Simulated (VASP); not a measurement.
Wanted: the native input for a VASP 6.6.1 run.

| Item | Value |
| --- | --- |
| Task | relaxation of cell and atoms |
| Functional | PBE |
| Potentials or basis | VASP PAW PBE potentials, release 64 (Mg, C) |
| Cutoff | 600 eV |
| k mesh | 7 × 7 × 4 |
| Occupations | gaussian, width 0.01 eV |
| Spin | no spin polarisation |
| Dipole correction | no |
| Further INCAR settings | ALGO = Normal; EDIFF = 1e-07; IBRION = 2; EDIFFG = -0.03; NSW = 80; ISIF = 3 |

The structure of MgC2 lies in POSCAR:

```
MgC2
1.0
    2.6539089162      0.0000000000      0.0000000000
   -1.3269544581      2.2983525408      0.0000000000
    0.0000000000      0.0000000000      4.1055220917
Mg C
1 2
Direct
    0.0000000000      0.0000000000      0.0000000000
    0.3333333333      0.6666666667      0.4384858694
    0.6666666667      0.3333333333      0.5615141306
```

The input as run:

INCAR

```
SYSTEM = MgC2
  ALGO = Normal
  EDIFF = 1E-7
  EDIFFG = -0.03
  ENCUT = 600
  GGA = PE
  GGA_COMPAT = .False.
  IBRION = 2
  ISIF = 3
  ISMEAR = 0
  LASPH = .True.
  LCHARG = .False.
  LREAL = .False.
  LWAVE = .False.
  NELM = 120
  NELMIN = 4
  NSW = 80
  PREC = Accurate
  SIGMA = 0.01
```

KPOINTS

```
k-points
0
Gamma
  7 7 4
  0 0 0
```

Potentials or basis: VASP PAW PBE potentials, release 64 (Mg, C).

Run with:

```sh
$ cat potpaw_PBE.64/Mg/POTCAR potpaw_PBE.64/C/POTCAR > POTCAR
$ mpirun -np 1 vasp_std > vasp.out
```

Results of the run:

- Relaxed volume: 8.33 Å³/atom
- Relaxed cell: a = 2.654 Å, b = 2.654 Å, c = 4.098 Å, α = 90.00°, β = 90.00°, γ = 120.00°
- Space group after relaxing (to 0.1 Å): P-3m1 (No. 164)
- Energy gained by relaxing: 0.1 meV/atom
- Ionic steps: 2
- Pressure after relaxing: 0.0 GPa
- Largest force after relaxing: 0.016 eV/Å
- Band gap on the k mesh: 0.27 eV (least direct gap 0.65 eV)

Run time: 12 s on 1 thread of Intel Xeon 8481C, with other jobs on the host, peak memory 0.16 GiB.
